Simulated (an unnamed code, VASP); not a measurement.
# ScAl3N4: VASP beside the unnamed code

INCAR

```
PREC     = Accurate       # precision mode
ENCUT    = 600            # plane-wave cutoff, eV
EDIFF    = 1E-6           # SCF threshold, eV
ISMEAR   = 0              # smearing method
SIGMA    = 0.1            # smearing width, eV
LREAL    = False          # projectors in reciprocal space
LASPH    = True           # aspherical terms in the spheres
NELM     = 100            # most SCF steps
ALGO     = Normal         # electronic algorithm
ISIF     = 3              # what is computed and relaxed
LWAVE    = False          # write WAVECAR
LCHARG   = False          # write CHGCAR
GGA      = PS             # functional
IBRION   = 2              # ionic algorithm
NSW      = 100            # ionic steps
EDIFFG   = -0.05          # ionic threshold
```

File KPOINTS:

```
Automatic mesh
0
Gamma
  6 6 6
```

Contents of POSCAR:

```
ScAl3N4
1.0
   -3.2215000000      0.0000000000      0.0000000000
    0.0000000000      5.5798016766      0.0000000000
    1.6107500000     -2.7899008383     -5.0615000000
Sc Al N
1 3 4
Direct
    0.0000000000      0.3333333300      0.0000000000
    0.5000000000      0.8333333300      0.0000000000
    0.7500000000      0.4166666700      0.5000000000
    0.2500000000      0.9166666700      0.5000000000
    0.8090000000      0.1423333300      0.6180000000
    0.3090000000      0.6423333300      0.6180000000
    0.5590000000      0.2256666700      0.1180000000
    0.0590000000      0.7256666700      0.1180000000
```

Input for the unnamed code:

```yaml
crystal:
  lattice:
    - [-3.2215, 0.0, 0.0]
    - [0.0, 5.5798016766, 0.0]
    - [1.61075, -2.7899008383, -5.0615]
  atoms:
    - { symbol: Sc, position: [0.0, 0.33333333, 0.0] }
    - { symbol: Al, position: [0.5, 0.83333333, 0.0] }
    - { symbol: Al, position: [0.75, 0.41666667, 0.5] }
    - { symbol: Al, position: [0.25, 0.91666667, 0.5] }
    - { symbol: "N", position: [0.809, 0.14233333, 0.618] }
    - { symbol: "N", position: [0.309, 0.64233333, 0.618] }
    - { symbol: "N", position: [0.559, 0.22566667, 0.118] }
    - { symbol: "N", position: [0.059, 0.72566667, 0.118] }
basis:
  ecutwfc: 420
kpoints:
  mp_grid: { grid: [6, 6, 6] }
hamiltonian:
  xc: pbesol
  pseudopotentials: { kind: paw, paw: { folder: soft_1 } }
scf:
  occupations: { method: gaussian, width: 0.1 }
output:
  forces: true
  stress: true
  eigenvalues: true
relax:
  adjacent_minimum: "off"
  f_tol: 0.05
  max_steps: 80
  cell: { stress_tol: 0.5 }
```

Alike in both runs: task relaxation of cell and atoms; functional PBEsol; k mesh 6 × 6 × 6; occupations gaussian, width 0.1 eV; no spin polarisation.

```csv
,VASP,unnamed code
version,VASP 6.6.1,unnamed code
potentials or method,"VASP PAW PBE potentials, release 64 (Sc_sv, Al, N)","scalar-relativistic, plane waves, PAW"
plane-wave cutoff (eV),600,420
valence electrons in the cell,40,40
```

The unnamed code gave:

* gap on the k mesh at the Fermi level, each at its own relaxed structure (eV): 3.61
* relaxed volume (Å³/atom): 11.33
* relaxed length of the cell vector where the two differ most in proportion (Å): 5.981

**Question.** Which values does VASP return?

**Answer.** gap on the k mesh at the Fermi level, each at its own relaxed structure (eV): 3.66; relaxed volume (Å³/atom): 11.34; relaxed length of the cell vector where the two differ most in proportion (Å): 5.990.

VASP's potentials were made for PBE, not for PBEsol, and the unnamed code warns of the same on its side.

Run times:

|  | VASP | unnamed code |
| --- | --- | --- |
| wall time | not given | 7.3 s |
| run on | 1 core | 8 threads |
| processor | Intel Xeon 6975P-C (Granite Rapids) | Intel Xeon 6975P-C (Granite Rapids) |
| launch command | `mpirun -np 1 vasp_std > vasp.out` | `dft run input.yaml --threads 8 --pin off --max-ram 22528MiB --backend cpu --events-out ev --progress --plain --runs-dir out` |

Each run was timed once on a shared host, so it is rough. The unnamed code's time covers its whole relaxation, of 6 steps. The unnamed code was a development build. These times show the scale of the cost.
